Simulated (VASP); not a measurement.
# MoS2 (P6_3/mmc) in VASP: relaxation of the atoms with PBE

Aim: the relaxation of the atoms of MoS2 with PBE.

Everything below comes from runs of VASP 6.6.1. Logs are shortened: lines on timing, memory, paths and dates and some standing lists are left out, and cuts for length are marked.

## (1) The cell of the first run

Symmetry: P6_3/mmc, No. 194, hexagonal system. The conventional cell has a = 3.161 Å, b = 3.161 Å, c = 12.295 Å, α = 90.00°, β = 90.00°, γ = 120.00°. Within 3.2 Å of Mo (site symmetry -6m2) lie 6 S at 2.37 Å and 6 Mo at 3.16 Å. S (site symmetry 3m) has 3 Mo at 2.37 Å and 7 S at 3.01 to 3.16 Å within 3.2 Å.

## (2) Relaxation of the atoms, PBE

INCAR

```
PREC = Accurate ; ENCUT = 520
EDIFF = 1E-6 ; ISMEAR = 0
SIGMA = 0.01 ; LREAL = F
LASPH = T ; NELM = 80
ALGO = Normal ; ISIF = 2
LWAVE = F ; LCHARG = F
GGA = PE ; IBRION = 2
NSW = 80 ; EDIFFG = -0.003
```

KPOINTS

```
regular mesh
0
Gamma
  12 12 3
```

POSCAR

```
MoS2
1.0
    3.1610000000      0.0000000000      0.0000000000
   -1.5805000000      2.7375063014      0.0000000000
    0.0000000000      0.0000000000     12.2950000000
Mo S
2 4
Direct
    0.3333333333      0.6666666667      0.2500000000
    0.6666666667      0.3333333333      0.7500000000
    0.3333333333      0.6666666667      0.6275000000
    0.6666666667      0.3333333333      0.1275000000
    0.3333333333      0.6666666667      0.8725000000
    0.6666666667      0.3333333333      0.3725000000
```

Potentials or basis: VASP PAW PBE potentials, release 64 (Mo_sv, S).

Launch:

```sh
$ cat potpaw_PBE.64/Mo_sv/POTCAR potpaw_PBE.64/S/POTCAR > POTCAR
$ mpirun -np 1 vasp_std > vasp.out
```

OUTCAR:

```text
PREC = Accurate
   ENCUT = 520
   EDIFF = 1E-6
   ISMEAR = 0
   LREAL = F
   LASPH = T
   NELM = 80
   ISIF = 2
   GGA = PE
   IBRION = 2
   NSW = 80
   EDIFFG = -0.003

 ion  position               nearest neighbor table
   1  0.333  0.667  0.250-   4 2.37   6 2.37   4 2.37   6 2.37   4 2.37   6 2.37
   2  0.667  0.333  0.750-   3 2.37   5 2.37   3 2.37   5 2.37   3 2.37   5 2.37
   3  0.333  0.667  0.627-   2 2.37   2 2.37   2 2.37
   4  0.667  0.333  0.127-   1 2.37   1 2.37   1 2.37
   5  0.333  0.667  0.873-   2 2.37   2 2.37   2 2.37
   6  0.667  0.333  0.373-   1 2.37   1 2.37   1 2.37

  LATTYP: Found a hexagonal cell.
 ALAT       =     3.1610000000
 C/A-ratio  =     3.8895919013

  Lattice vectors:

 A1 = (   3.1610000000,   0.0000000000,   0.0000000000)
 A2 = (  -1.5805000000,   2.7375063014,   0.0000000000)
 A3 = (   0.0000000000,   0.0000000000,  12.2950000000)

Analysis of symmetry for initial positions (statically):
=====================================================================
 Subroutine PRICEL returns:
 Original cell was already a primitive cell.

 Routine SETGRP: Setting up the symmetry group for a
 hexagonal supercell.

 Subroutine GETGRP returns: Found 24 space group operations
 (whereof 12 operations were pure point group operations)
 out of a pool of 24 trial point group operations.

The static configuration has the point symmetry D_3d.
 The point group associated with its full space group is D_6h.

Analysis of symmetry for dynamics (positions and initial velocities):
=====================================================================
 Subroutine PRICEL returns:
 Original cell was already a primitive cell.

 Routine SETGRP: Setting up the symmetry group for a
 hexagonal supercell.

 Subroutine GETGRP returns: Found 24 space group operations
 (whereof 12 operations were pure point group operations)
 out of a pool of 24 trial point group operations.

The dynamic configuration has the point symmetry D_3d.
 The point group associated with its full space group is D_6h.

 Subroutine INISYM returns: Found 24 space group operations
 (whereof 12 operations are pure point group operations),
 and found     1 'primitive' translations

----------------------------------------------------------------------------------------

                                     Primitive cell

  volume of cell :     106.3918

  direct lattice vectors                    reciprocal lattice vectors
     3.161000000  0.000000000  0.000000000     0.316355584  0.182647981  0.000000000
    -1.580500000  2.737506301  0.000000000     0.000000000  0.365295963  0.000000000
     0.000000000  0.000000000 12.295000000     0.000000000  0.000000000  0.081333876

  length of vectors
     3.161000000  3.161000000 12.295000000     0.365295963  0.365295963  0.081333876

  position of ions in fractional coordinates (direct lattice)
     0.333333333  0.666666667  0.250000000
     0.666666667  0.333333333  0.750000000
     0.333333333  0.666666667  0.627500000
     0.666666667  0.333333333  0.127500000
     0.333333333  0.666666667  0.872500000
     0.666666667  0.333333333  0.372500000

  ion indices of the primitive-cell ions
   primitive index   ion index
                 1           1
                 2           2
                 3           3
                 4           4
                 5           5
                 6           6

----------------------------------------------------------------------------------------

 KPOINTS: regular mesh

Automatic generation of k-mesh.
 Grid dimensions read from file:
 generate k-points for:   12   12    3

 Generating k-lattice:

  Cartesian coordinates                     Fractional coordinates (reciprocal lattice)
     0.026362965  0.015220665  0.000000000     0.083333333  0.000000000  0.000000000
     0.000000000  0.030441330  0.000000000     0.000000000  0.083333333  0.000000000
     0.000000000  0.000000000  0.027111292     0.000000000  0.000000000  0.333333333

  Length of vectors
     0.030441330  0.030441330  0.027111292

  Shift w.r.t. Gamma in fractional coordinates (k-lattice)
     0.000000000  0.000000000  0.000000000

 Subroutine IBZKPT returns following result:
 ===========================================

 Found     38 irreducible k-points:

 Following reciprocal coordinates:
            Coordinates               Weight
  0.000000  0.000000  0.000000      1.000000
  0.083333 -0.000000  0.000000      6.000000
  0.166667 -0.000000  0.000000      6.000000
  0.250000  0.000000  0.000000      6.000000
  0.333333 -0.000000  0.000000      6.000000
  0.416667 -0.000000  0.000000      6.000000
[... 16 lines left out ...]
  0.250000  0.000000  0.333333     12.000000
  0.333333 -0.000000  0.333333     12.000000
 [... further k-points ...]
   k-points           NKPTS =     38   k-points in BZ     NKDIM =     38   number of bands    NBANDS=     31
   number of dos      NEDOS =    301   number of ions     NIONS =      6
   total plane-waves  NPLWV =  55296
   dimension x,y,z NGX =    24 NGY =   24 NGZ =   96
   dimension x,y,z NGXF=    48 NGYF=   48 NGZF=  192
   ions per type =               2   4
   NGX,Y,Z   is equivalent  to a cutoff of  12.62, 12.62, 12.98 a.u.
   NGXF,Y,Z  is equivalent  to a cutoff of  25.24, 25.24, 25.96 a.u.
 SYSTEM =  unknown system
   PREC   = accura    normal or accurate (medium, high low for compatibility)
   ISTART =      0    job   : 0-new  1-cont  2-samecut
   ICHARG =      2    charge: 1-file 2-atom 10-const
   ISPIN  =      1    spin polarized calculation?
   LNONCOLLINEAR =      F non collinear calculations
   LSORBIT =      F    spin-orbit coupling
   LASPH  =      T    aspherical Exc in radial PAW
   ENCUT  =  520.0 eV  38.22 Ry    6.18 a.u.   5.88  5.88 22.86*2*pi/ulx,y,z
   NELM   =     80;   NELMIN=  2; NELMDL= -5     # of ELM steps
   EDIFF  = 0.1E-05   stopping-criterion for ELM
   LREAL  =      F    real-space projection
   EDIFFG = -.3E-02   stopping-criterion for IOM
   NSW    =     80    number of steps for IOM
   IBRION =      2    ionic relax: 0-MD 1-quasi-New 2-CG
   NFREE  =      1    steps in history (QN), initial steepest desc. (CG)
   ISIF   =      2    stress and relaxation
   ISYM   =      2    0-nonsym 1-usesym 2-fastsym
   POTIM  = 0.5000    time-step for ionic-motion
   TEBEG  =    0.0;   TEEND  =   0.0 temperature during run
   PSTRESS=    0.0 pullay stress
   NELECT =      52.0000    total number of electrons
   NUPDOWN=      -1.0000    fix difference up-down
   EMIN   =  10.00;   EMAX   =-10.00  energy-range for DOS
   EFERMI =   0.00;   METHOD = LEGACY
   ISMEAR =     0;   SIGMA  =   0.01  broadening in eV -4-tet -1-fermi 0-gaus
   EFERMI_NEDOS =   21; number of points for ismear=-14 and -15
   IALGO  =     38    algorithm
   IMIX   =      4    mixing-type and parameters
     AMIX     =   0.40;   BMIX     =  1.00
     AMIX_MAG =   1.60;   BMIX_MAG =  1.00
  volume/ion in A,a.u.               =      17.73       119.66
  Fermi-wavevector in a.u.,A,eV,Ry     =   1.289555  2.436906 22.625839  1.662952
  Thomas-Fermi vector in A             =   2.421441
   LORBIT       =      0    0 simple, 1 ext, 2 COOP (PROOUT), +10 PAW based schemes
   GGA     = PE    functional components
   LHFCALC =     F    Hartree Fock is set to
   AEXX    =    0.0000 exact exchange contribution
   IVDW    =     0    specifies the selected vdW correction
   LEPSILON=     F    determine dielectric tensor
   LRPA    =     F    only Hartree local field effects (RPA)
 conjugate gradient relaxation of ions
 non-spin polarized calculation
 Gauss-broadening in eV      SIGMA  =   0.01
  energy-cutoff  :      520.00
  volume of cell :      106.39
 maximum number of plane-waves:      2885
 NGX is ok and might be reduce to    24

--------------------------------------- Ionic step        1  -------------------------------------------

 number of electron      51.9999998 magnetization

 Free energy of the ion-electron system (eV)
  ---------------------------------------------------
  ext. energy  EPLUGINS =         0.00000000
  ---------------------------------------------------
  free energy    TOTEN  =       -43.46813670 eV

  energy without entropy =      -43.46813670  energy(sigma->0) =      -43.46813670

------------------------ aborting loop because EDIFF is reached ----------------------------------------

  FORCE on cell =-STRESS in cart. coord.  units (eV):
  Direction    XX          YY          ZZ          XY          YZ          ZX
  --------------------------------------------------------------------------------------
  -------------------------------------------------------------------------------------
  Total        4.3310721      4.3310721      8.6954649      0.0000000      0.0000000      0.0000000
  in kB       65.2225603     65.2225603    130.9469039      0.0000000      0.0000000      0.0000000
  external PRESSURE =      87.1306748 kB  Pullay stress =       0.0000000 kB
[... 65 lines left out ...]
  energy  without entropy=      -43.6019993437  energy(sigma->0) =      -43.60199934

--------------------------------------- Ionic step        3  -------------------------------------------

 number of electron      51.9999998 magnetization

 Free energy of the ion-electron system (eV)
  ---------------------------------------------------
  ext. energy  EPLUGINS =         0.00000000
  ---------------------------------------------------
  free energy    TOTEN  =       -43.60200943 eV

  energy without entropy =      -43.60200943  energy(sigma->0) =      -43.60200943

 E-fermi :   7.7619     XC(G=0): -10.8563

 val. band max:        7.5816076890   @ k =   0.0000   0.0000   0.0000
 cond. band min:       8.4741129693   @ k =   0.1667   0.1667   0.0000
 fundamental gap:      0.8925052803
 Fermi energy:         7.7619059586

 k-point     1 :       0.0000    0.0000    0.0000
  band No.  band energies     occupation
      1     -53.9187      2.00000
      2     -53.9187      2.00000
      3     -28.0743      2.00000
      4     -28.0743      2.00000
      5     -27.8463      2.00000
      6     -27.8463      2.00000
[... 805 lines left out ...]
     30       9.4671      0.00000
     31      10.3430      0.00000

 [... further k-points ...]
[... 5 lines left out ...]
  --------------------------------------------------------------------------------------
  -------------------------------------------------------------------------------------
  Total        1.8147080      1.8147080      1.9743529      0.0000000      0.0000000      0.0000000
  in kB       27.3280834     27.3280834     29.7322116      0.0000000      0.0000000      0.0000000
  external PRESSURE =      28.1294595 kB  Pullay stress =       0.0000000 kB
[... 21 lines left out ...]
  FREE ENERGIE OF THE ION-ELECTRON SYSTEM (eV)
  ---------------------------------------------------
  free  energy   TOTEN  =       -43.6020094286 eV

  energy  without entropy=      -43.6020094286  energy(sigma->0) =      -43.60200943

 reached required accuracy - stopping structural energy minimisation
```

It took 5 min on 1 thread of Intel Xeon (Emerald Rapids), shared host; peak memory 0.28 GiB.

What came out:

```
Free energy               : -43.6020 eV
Energy gained by relaxing : 22.3 meV/atom
Ionic steps               : 3
Pressure after relaxing   : 2.8 GPa
Band gap on the k mesh    : 0.89 eV (least direct gap 1.68 eV)
```

Stress tensor (GPa, compression positive):
```
2.73 0.00 0.00
0.00 2.73 0.00
0.00 0.00 2.97
```

The path:
```csv
step,energy change (eV),largest force (eV/Å),pressure (GPa)
1,0.0000,1.1977,8.71
2,-0.1339,0.0097,2.76
3,-0.1339,0.0002,2.81
```

Final structure:
```xyz
6
Lattice="3.1610 0.0000 0.0000 -1.5805 2.7375 0.0000 0.0000 0.0000 12.2950" Properties=species:S:1:pos:R:3 pbc="T T T"
Mo    0.0000    1.8250    3.0737
Mo    1.5805    0.9125    9.2212
S     0.0000    1.8250    7.6578
S     1.5805    0.9125    1.5103
S     0.0000    1.8250   10.7847
S     1.5805    0.9125    4.6372
```

Levels at points of the mesh, in eV from the valence-band top:
```csv
k point,band 22,band 23,band 24,band 25,band 26,band 27,band 28,band 29,band 30,band 31
"(0.00, 0.00, 0.00)",-2.12,-2.12,-1.19,-1.16,0.00,2.13,2.13,2.15,2.15,2.29
"(0.50, 0.00, 0.00)",-2.49,-1.72,-1.52,-1.40,-1.28,1.63,1.68,2.03,2.30,2.88
```

Caveat: this functional lacks dispersion, which binds layers or chains, so the pressure and a relaxed spacing across them are unreliable. Expect the measured gap to be larger: semilocal functionals such as PBE lack the derivative discontinuity.
